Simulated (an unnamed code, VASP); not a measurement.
**Two plane-wave programs on RuC2**

```
CELL_PARAMETERS angstrom
2.48923 0.00000 0.00000
-1.24462 2.15574 0.00000
0.00000 0.00000 8.97609
ATOMIC_POSITIONS crystal
Ru 0.00000 0.00000 0.00000
C 0.33333 0.66667 0.50000
C 0.66667 0.33333 0.50000
```

Alike in both runs: functional PBE; k mesh 24 × 24 × 6; occupations gaussian, width 0.1 eV; no spin polarisation.

The unnamed code relaxed the structure, and its values are those at the end. VASP's run is a single point on that final structure, the one shown.

|  | VASP | unnamed code |
| --- | --- | --- |
| version | VASP 6.6.1 | unnamed code |
| potentials or method | VASP PAW PBE potentials, release 64 (Ru_sv, C) | scalar-relativistic, plane waves, PAW |
| plane-wave cutoff (eV) | 700 | 420 |
| valence electrons in the cell | 24 | 24 |

```tsv
	VASP	unnamed code	unnamed code less VASP
gap on the k mesh at the Fermi level (eV)	none	none	-
pressure (GPa)	-0.1	0.0	+0.15
```

A gap of «none» marks a metal or a gap that the smearing closes. The functional is the same, so the differences come from potentials, cutoffs and numerics.

Cost of the runs:

- unnamed code: 23 s of wall time on 1 thread of an Arm Neoverse V1, started by `dft run input.yaml --threads 1 --pin off --max-ram 2560MiB --backend cpu --events-out ev --progress --plain --runs-dir out`.

Each run was timed once on a host shared with other jobs, which can slow it. The unnamed code's time covers its whole relaxation, of 2 steps. The unnamed code was a development build.
